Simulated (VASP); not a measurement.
# Cd (C2/c) in VASP: a series of runs

Runs on Cd. Level: BLYP. Tasks: single point.

Program: VASP 6.6.1. These are calculated values, not measurements. Logs are shortened: lines on timing, memory, paths and dates and some standing lists are left out, and cuts for length are marked.

## 1. The cell of the first run

The structure is monoclinic, space group C2/c (No. 15). Conventional cell: a = 3.038 Å, b = 8.429 Å, c = 4.225 Å, α = 90.00°, β = 105.84°, γ = 90.00°. Within 4.0 Å of Cd (site symmetry 2) lie 10 Cd at 3.02 to 3.85 Å.

## 2. Single point, BLYP (26.02 Å³/atom)

File INCAR:

```
  PREC = Accurate
  ENCUT = 520
  EDIFF = 1E-7
  ISMEAR = -1
  SIGMA = 0.1
  LREAL = F
  LASPH = T
  NELM = 100
  ALGO = Normal
  ISIF = 2
  LWAVE = F
  LCHARG = F
  GGA = B5
  ALDAX = 1.0
  AGGAX = 1.0
  AGGAC = 1.0
  ALDAC = 0.0
  NBANDS = 19
```

File KPOINTS:

```
Automatic mesh
0
Gamma
  13 13 9
```

File POSCAR:

```
Cd
1.0
   -3.0290471310      2.9309914658      1.5174775116
    2.9309914658     -3.0290471310      1.5174775116
    2.9321026452      2.9321026452     -1.6970666420
Cd
2
Direct
    0.9967861260      0.0032138740      1.0000000000
    0.7532138740      0.2467861260      0.5000000000
```

Potentials or basis: VASP PAW PBE potentials, release 64 (Cd).

Command:

```sh
cat potpaw_PBE.64/Cd/POTCAR > POTCAR
mpirun -np 1 vasp_std > vasp.out
```

OUTCAR:

```text
PREC = Accurate
   ENCUT = 520
   EDIFF = 1E-7
   ISMEAR = -1
   LREAL = F
   LASPH = T
   NELM = 100
   ISIF = 2
   GGA = B5

 ion  position               nearest neighbor table
   1  0.997  0.003  0.000-   2 3.02   2 3.02   2 3.04   2 3.04   2 3.57   2 3.57
   2  0.753  0.247  0.500-   1 3.02   1 3.02   1 3.04   1 3.04   1 3.57   1 3.57

  Warning from LATTYP: Got some problem with cell dimensions!
  Tried to take original basis but could not verify dimensions!
  LATTYP: Found a base centered monoclinic cell.
 ALAT       =     3.0381214294
 B/A-ratio  =     2.7743352633
 C/A-ratio  =     1.3907774782
 COS(beta)  =    -0.2730082669

  Lattice vectors:

 A1 = (   3.0290471310,  -2.9309914658,  -1.5174775116)
 A2 = (  -2.9309914658,   3.0290471310,  -1.5174775116)
 A3 = (   2.8340469800,   2.8340469800,   1.3378883812)

Analysis of symmetry for initial positions (statically):
=====================================================================
 Subroutine PRICEL returns:
 Original cell was already a primitive cell.

 Routine SETGRP: Setting up the symmetry group for a
 base centered monoclinic supercell.

 Subroutine GETGRP returns: Found  4 space group operations
 (whereof  2 operations were pure point group operations)
 out of a pool of  4 trial point group operations.

The static configuration has the point symmetry C_2 .
 The point group associated with its full space group is C_2h.

Analysis of symmetry for dynamics (positions and initial velocities):
=====================================================================
 Subroutine PRICEL returns:
 Original cell was already a primitive cell.

 Routine SETGRP: Setting up the symmetry group for a
 base centered monoclinic supercell.

 Subroutine GETGRP returns: Found  4 space group operations
 (whereof  2 operations were pure point group operations)
 out of a pool of  4 trial point group operations.

The dynamic configuration has the point symmetry C_2 .
 The point group associated with its full space group is C_2h.

 Subroutine INISYM returns: Found  4 space group operations
 (whereof  2 operations are pure point group operations),
 and found     1 'primitive' translations

----------------------------------------------------------------------------------------

                                     Primitive cell

  volume of cell :      52.0454

  direct lattice vectors                    reciprocal lattice vectors
    -3.029047131  2.930991466  1.517477512     0.013278696  0.181062845  0.335773111
     2.930991466 -3.029047131  1.517477512     0.181062845  0.013278696  0.335773111
     2.932102645  2.932102645 -1.697066642     0.173775685  0.173775685  0.011228957

  length of vectors
     4.479796367  4.479796367  4.480456119     0.381711487  0.381711487  0.246012330

  position of ions in fractional coordinates (direct lattice)
     0.996786126  0.003213874  1.000000000
     0.753213874  0.246786126  0.500000000

  ion indices of the primitive-cell ions
   primitive index   ion index
                 1           1
                 2           2

----------------------------------------------------------------------------------------

 KPOINTS: Automatic mesh

Automatic generation of k-mesh.
 Grid dimensions read from file:
 generate k-points for:   13   13    9

 Generating k-lattice:

  Cartesian coordinates                     Fractional coordinates (reciprocal lattice)
     0.001021438  0.013927911  0.025828701     0.076923077 -0.000000000  0.000000000
     0.013927911  0.001021438  0.025828701    -0.000000000  0.076923077  0.000000000
     0.019308409  0.019308409  0.001247662     0.000000000  0.000000000  0.111111111

  Length of vectors
     0.029362422  0.029362422  0.027334703

  Shift w.r.t. Gamma in fractional coordinates (k-lattice)
     0.000000000  0.000000000  0.000000000

 Subroutine IBZKPT returns following result:
 ===========================================

 Found    413 irreducible k-points:

 Following reciprocal coordinates:
            Coordinates               Weight
  0.000000  0.000000  0.000000      1.000000
  0.076923 -0.000000  0.000000      4.000000
  0.153846  0.000000  0.000000      4.000000
  0.230769  0.000000  0.000000      4.000000
  0.307692  0.000000  0.000000      4.000000
  0.384615 -0.000000  0.000000      4.000000
[... 16 lines left out ...]
  0.384615  0.153846  0.000000      4.000000
  0.461538  0.153846  0.000000      4.000000
 [... further k-points ...]
   k-points           NKPTS =    413   k-points in BZ     NKDIM =    413   number of bands    NBANDS=     19
   number of dos      NEDOS =    301   number of ions     NIONS =      2
   total plane-waves  NPLWV =  46656
   dimension x,y,z NGX =    36 NGY =   36 NGZ =   36
   dimension x,y,z NGXF=    72 NGYF=   72 NGZF=   72
   ions per type =               2
   NGX,Y,Z   is equivalent  to a cutoff of  13.36, 13.36, 13.36 a.u.
   NGXF,Y,Z  is equivalent  to a cutoff of  26.72, 26.72, 26.72 a.u.
 SYSTEM =  unknown system
   PREC   = accura    normal or accurate (medium, high low for compatibility)
   ISTART =      0    job   : 0-new  1-cont  2-samecut
   ICHARG =      2    charge: 1-file 2-atom 10-const
   ISPIN  =      1    spin polarized calculation?
   LNONCOLLINEAR =      F non collinear calculations
   LSORBIT =      F    spin-orbit coupling
   LASPH  =      T    aspherical Exc in radial PAW
   ENCUT  =  520.0 eV  38.22 Ry    6.18 a.u.   8.33  8.33  8.33*2*pi/ulx,y,z
   NELM   =    100;   NELMIN=  2; NELMDL= -5     # of ELM steps
   EDIFF  = 0.1E-06   stopping-criterion for ELM
   LREAL  =      F    real-space projection
   EDIFFG = 0.1E-05   stopping-criterion for IOM
   NSW    =      0    number of steps for IOM
   IBRION =     -1    ionic relax: 0-MD 1-quasi-New 2-CG
   NFREE  =      0    steps in history (QN), initial steepest desc. (CG)
   ISIF   =      2    stress and relaxation
   ISYM   =      2    0-nonsym 1-usesym 2-fastsym
   POTIM  = 0.5000    time-step for ionic-motion
   TEBEG  =    0.0;   TEEND  =   0.0 temperature during run
   PSTRESS=    0.0 pullay stress
   NELECT =      24.0000    total number of electrons
   NUPDOWN=      -1.0000    fix difference up-down
   EMIN   =  10.00;   EMAX   =-10.00  energy-range for DOS
   EFERMI =   0.00;   METHOD = LEGACY
   ISMEAR =    -1;   SIGMA  =   0.10  broadening in eV -4-tet -1-fermi 0-gaus
   EFERMI_NEDOS =   21; number of points for ismear=-14 and -15
   IALGO  =     38    algorithm
   IMIX   =      4    mixing-type and parameters
     AMIX     =   0.40;   BMIX     =  1.00
     AMIX_MAG =   1.60;   BMIX_MAG =  1.00
  volume/ion in A,a.u.               =      26.02       175.61
  Fermi-wavevector in a.u.,A,eV,Ry     =   1.264788  2.390103 21.765092  1.599689
  Thomas-Fermi vector in A             =   2.398075
   LORBIT       =      0    0 simple, 1 ext, 2 COOP (PROOUT), +10 PAW based schemes
   GGA     = B5    functional components
   LHFCALC =     F    Hartree Fock is set to
   AEXX    =    0.0000 exact exchange contribution
   IVDW    =     0    specifies the selected vdW correction
   LEPSILON=     F    determine dielectric tensor
   LRPA    =     F    only Hartree local field effects (RPA)
 non-spin polarized calculation
  energy-cutoff  :      520.00
  volume of cell :       52.05
 maximum number of plane-waves:      1420
 NGX is ok and might be reduce to    36

 number of electron      23.9999994 magnetization

 Free energy of the ion-electron system (eV)
  ---------------------------------------------------
  ext. energy  EPLUGINS =         0.00000000
  ---------------------------------------------------
  free energy    TOTEN  =        -0.23619177 eV

  energy without entropy =       -0.21149105  energy(sigma->0) =       -0.22384141

 E-fermi :   2.1095     XC(G=0):  -9.4617

 val. band max:        2.0913525741   @ k =  -0.1538   0.2308   0.2222
 cond. band min:       2.1149855939   @ k =  -0.4615   0.0769   0.4444
 fundamental gap:      0.0236330198
 Fermi energy:         2.1094616288

 k-point     1 :       0.0000    0.0000    0.0000
  band No.  band energies     occupation
      1      -7.2855      2.00000
      2      -7.1573      2.00000
      3      -7.1345      2.00000
      4      -7.1336      2.00000
      5      -6.3481      2.00000
      6      -6.3454      2.00000
[... 11 lines left out ...]
     18      14.8123      0.00000
     19      14.9601      0.00000

 k-point     2 :       0.0769   -0.0000    0.0000
  band No.  band energies     occupation
      1      -7.2797      2.00000
      2      -7.1334      2.00000
      3      -7.0917      2.00000
      4      -7.0604      2.00000
      5      -6.4217      2.00000
      6      -6.4081      2.00000
[... 11 lines left out ...]
     18      13.5599      0.00000
     19      14.0054      0.00000

 k-point     3 :       0.1538    0.0000    0.0000
  band No.  band energies     occupation
      1      -7.2465      2.00000
      2      -7.0679      2.00000
      3      -6.9768      2.00000
      4      -6.8882      2.00000
      5      -6.5319      2.00000
      6      -6.5275      2.00000
[... 11 lines left out ...]
     18      11.8416      0.00000
     19      12.7272      0.00000

 k-point     4 :       0.2308    0.0000    0.0000
  band No.  band energies     occupation
      1      -7.1923      2.00000
      2      -6.9811      2.00000
      3      -6.8812      2.00000
      4      -6.7124      2.00000
      5      -6.6645      2.00000
      6      -6.5538      2.00000
[... 11 lines left out ...]
     18      10.4464      0.00000
     19      11.7607      0.00000

 k-point     5 :       0.3077    0.0000    0.0000
  band No.  band energies     occupation
      1      -7.1483      2.00000
      2      -6.9388      2.00000
      3      -6.9008      2.00000
      4      -6.7556      2.00000
      5      -6.6939      2.00000
      6      -6.5112      2.00000
[... 11 lines left out ...]
     18      10.1292      0.00000
     19      11.9484      0.00000

 k-point     6 :       0.3846   -0.0000    0.0000
  band No.  band energies     occupation
      1      -7.1379      2.00000
      2      -7.0024      2.00000
      3      -6.9107      2.00000
      4      -6.8486      2.00000
      5      -6.6795      2.00000
      6      -6.5679      2.00000
[... 11 lines left out ...]
     18      10.7863      0.00000
     19      12.0447      0.00000

 k-point     7 :       0.4615    0.0000    0.0000
  band No.  band energies     occupation
      1      -7.1327      2.00000
      2      -7.0570      2.00000
      3      -6.9528      2.00000
      4      -6.8945      2.00000
      5      -6.6210      2.00000
      6      -6.5986      2.00000
[... 11 lines left out ...]
     18      11.1294      0.00000
     19      13.1808      0.00000

 k-point     8 :       0.0769    0.0769    0.0000
  band No.  band energies     occupation
      1      -7.2576      2.00000
      2      -7.0811      2.00000
      3      -6.9708      2.00000
      4      -6.8817      2.00000
      5      -6.5419      2.00000
      6      -6.5371      2.00000
[... 256 lines left out ...]
 k-point    20 :       0.1538    0.1538    0.0000
  band No.  band energies     occupation
      1      -7.1725      2.00000
      2      -6.9299      2.00000
      3      -6.9230      2.00000
      4      -6.7622      2.00000
      5      -6.5739      2.00000
      6      -6.5647      2.00000
[... 11 lines left out ...]
     18       9.8967      0.00000
     19      11.7105      0.00000

 k-point    21 :       0.2308    0.1538    0.0000
  band No.  band energies     occupation
      1      -7.1719      2.00000
      2      -7.0297      2.00000
      3      -6.8790      2.00000
      4      -6.7412      2.00000
      5      -6.6935      2.00000
      6      -6.6029      2.00000
[... 11 lines left out ...]
     18       9.3731      0.00000
     19      12.5954      0.00000

 k-point    22 :       0.3077    0.1538    0.0000
  band No.  band energies     occupation
      1      -7.1845      2.00000
      2      -7.0810      2.00000
      3      -6.8545      2.00000
      4      -6.8135      2.00000
      5      -6.6639      2.00000
      6      -6.6259      2.00000
[... 11 lines left out ...]
     18      10.6543      0.00000
     19      12.5180      0.00000

 k-point    23 :       0.3846    0.1538    0.0000
  band No.  band energies     occupation
      1      -7.1655      2.00000
      2      -7.0696      2.00000
      3      -6.9219      2.00000
      4      -6.8009      2.00000
      5      -6.6598      2.00000
      6      -6.5823      2.00000
[... 11 lines left out ...]
     18      12.1822      0.00000
     19      12.9535      0.00000

 k-point    24 :       0.4615    0.1538    0.0000
  band No.  band energies     occupation
      1      -7.1242      2.00000
      2      -6.9982      2.00000
      3      -6.9421      2.00000
      4      -6.7909      2.00000
      5      -6.6530      2.00000
      6      -6.5730      2.00000
[... 11 lines left out ...]
     18      12.4912      0.00000
     19      13.5701      0.00000

 [... further k-points ...]

------------------------ aborting loop because EDIFF is reached ----------------------------------------

  FORCE on cell =-STRESS in cart. coord.  units (eV):
  Direction    XX          YY          ZZ          XY          YZ          ZX
  --------------------------------------------------------------------------------------
  -------------------------------------------------------------------------------------
  Total        1.2195455      1.2195455      1.0015177     -0.0377979     -0.0533360     -0.0533360
  in kB       37.5427652     37.5427652     30.8309493     -1.1635796     -1.6419074     -1.6419077
  external PRESSURE =      35.3054932 kB  Pullay stress =       0.0000000 kB

 VOLUME and BASIS-vectors are now :
 -----------------------------------------------------------------------------
  energy-cutoff  :      520.00
  volume of cell :       52.05
      direct lattice vectors                 reciprocal lattice vectors
    -3.029047131  2.930991466  1.517477512     0.013278696  0.181062845  0.335773111
     2.930991466 -3.029047131  1.517477512     0.181062845  0.013278696  0.335773111
     2.932102645  2.932102645 -1.697066642     0.173775685  0.173775685  0.011228957

 POSITION                                       TOTAL-FORCE (eV/Angst)
 -----------------------------------------------------------------------------------
     -3.00989      2.91184      1.51748         0.005299     -0.005299     -0.000000
     -0.09214      2.92619      0.66894        -0.005299      0.005299      0.000000
 -----------------------------------------------------------------------------------
    total drift:                                0.000000     -0.000000      0.000000

  FREE ENERGIE OF THE ION-ELECTRON SYSTEM (eV)
  ---------------------------------------------------
  free  energy   TOTEN  =        -0.2361917680 eV

  energy  without entropy=       -0.2114910517  energy(sigma->0) =       -0.22384141
```

Run time: 15 min. Hardware: 1 thread of Oxide Virtual Turin-like, shared host; peak memory 0.41 GiB.

Results:

* Free energy: -0.2362 eV
* Pressure: 3.5 GPa
* Largest force: 0.007 eV/Å
* Band gap on the k mesh: zero (bands 12 and 13 overlap by 4.63 eV)

Forces in eV/Å, atoms in the order of the input:
```
Cd   0.005 -0.005  0.000
Cd  -0.005  0.005  0.000
```

Levels at points of the mesh, in eV from the Fermi level:
| k point | band 9 | band 10 | band 11 | band 12 | band 13 | band 14 | band 15 | band 16 |
| --- | --- | --- | --- | --- | --- | --- | --- | --- |
| (0.00, 0.00, 0.00) | -8.26 | -7.99 | -7.57 | 1.11 | 1.69 | 1.93 | 6.29 | 10.22 |

Caveat: the cell stands under pressure; the PAW data sets were made with another functional, which shifts forces and pressure a little.

## 3. Single point, BLYP (27.21 Å³/atom)

This run uses another cell than the first one, of 27.21 Å³/atom.

File INCAR:

```
AGGAC    = 1.0          
AGGAX    = 1.0          
ALDAC    = 0.0          
ALDAX    = 1.0          
ALGO     = Normal         # electronic algorithm
EDIFF    = 1E-7           # SCF threshold, eV
ENCUT    = 520            # plane-wave cutoff, eV
GGA      = B5             # functional
ISIF     = 2              # what is computed and relaxed
ISMEAR   = -1             # smearing method
LASPH    = T              # aspherical terms in the spheres
LCHARG   = F              # write CHGCAR
LREAL    = F              # projectors in reciprocal space
LWAVE    = F              # write WAVECAR
NBANDS   = 19             # bands
NELM     = 100            # most SCF steps
PREC     = Accurate       # precision mode
SIGMA    = 0.1            # smearing width, eV
```

File KPOINTS:

```
k-points
0
Gamma
  13 13 9
```

File POSCAR:

```
Cd
1.0
   -3.0742634559      2.9747440576      1.5401297693
    2.9747440576     -3.0742634559      1.5401297693
    2.9758718241      2.9758718241     -1.7223997297
Cd
2
Direct
    0.9967861260      0.0032138740      1.0000000000
    0.7532138740      0.2467861260      0.5000000000
```

Potentials or basis: VASP PAW PBE potentials, release 64 (Cd).

Command:

```sh
cat potpaw_PBE.64/Cd/POTCAR > POTCAR
mpirun -np 1 vasp_std > vasp.out
```

OUTCAR:

```text
EDIFF = 1E-7
   ENCUT = 520
   GGA = B5
   ISIF = 2
   ISMEAR = -1
   LASPH = T
   LREAL = F
   NELM = 100
   PREC = Accurate

 ion  position               nearest neighbor table
   1  0.997  0.003  0.000-   2 3.07   2 3.07   2 3.08   2 3.08   2 3.62   2 3.62
   2  0.753  0.247  0.500-   1 3.07   1 3.07   1 3.08   1 3.08   1 3.62   1 3.62

  Warning from LATTYP: Got some problem with cell dimensions!
  Tried to take original basis but could not verify dimensions!
[... 726 lines left out ...]

  FORCE on cell =-STRESS in cart. coord.  units (eV):
  Direction    XX          YY          ZZ          XY          YZ          ZX
  --------------------------------------------------------------------------------------
  -------------------------------------------------------------------------------------
  Total        0.7588883      0.7588883      0.5830638     -0.0201347     -0.0270596     -0.0270596
  in kB       22.3460590     22.3460590     17.1687711     -0.5928817     -0.7967913     -0.7967910
  external PRESSURE =      20.6202963 kB  Pullay stress =       0.0000000 kB

 VOLUME and BASIS-vectors are now :
 -----------------------------------------------------------------------------
  energy-cutoff  :      520.00
  volume of cell :       54.41
      direct lattice vectors                 reciprocal lattice vectors
    -3.074263456  2.974744058  1.540129769     0.013083393  0.178399769  0.330834553
     2.974744058 -3.074263456  1.540129769     0.178399769  0.013083393  0.330834553
     2.975871824  2.975871824 -1.722399730     0.171219789  0.171219789  0.011063802

 POSITION                                       TOTAL-FORCE (eV/Angst)
 -----------------------------------------------------------------------------------
     -3.05482      2.95530      1.54013         0.003585     -0.003585     -0.000000
     -0.09352      2.96987      0.67893        -0.003585      0.003585      0.000000
 -----------------------------------------------------------------------------------
    total drift:                                0.000000     -0.000000      0.000000

  FREE ENERGIE OF THE ION-ELECTRON SYSTEM (eV)
  ---------------------------------------------------
  free  energy   TOTEN  =        -0.2772604781 eV

  energy  without entropy=       -0.2531290652  energy(sigma->0) =       -0.26519477
```

It took 15 min on 1 thread of Oxide Virtual Turin-like, shared host; peak memory 0.43 GiB.

Results:

```
Free energy            : -0.2773 eV
Pressure               : 2.1 GPa
Largest force          : 0.005 eV/Å
Band gap on the k mesh : zero (bands 12 and 13 overlap by 4.31 eV)
```

Forces in eV/Å, atoms in the order of the input:
```
Cd   0.004 -0.004  0.000
Cd  -0.004  0.004  0.000
```

Levels at points of the mesh, in eV from the Fermi level:
```tsv
k point	band 10	band 11	band 12	band 13	band 14	band 15
(0.00, 0.00, 0.00)	-7.99	-7.31	1.14	1.68	1.69	6.19
```

Caveat: the PAW data sets were made with another functional, which shifts forces and pressure a little.

The gap in the log of VASP goes by the Fermi energy; the results here count the filled bands.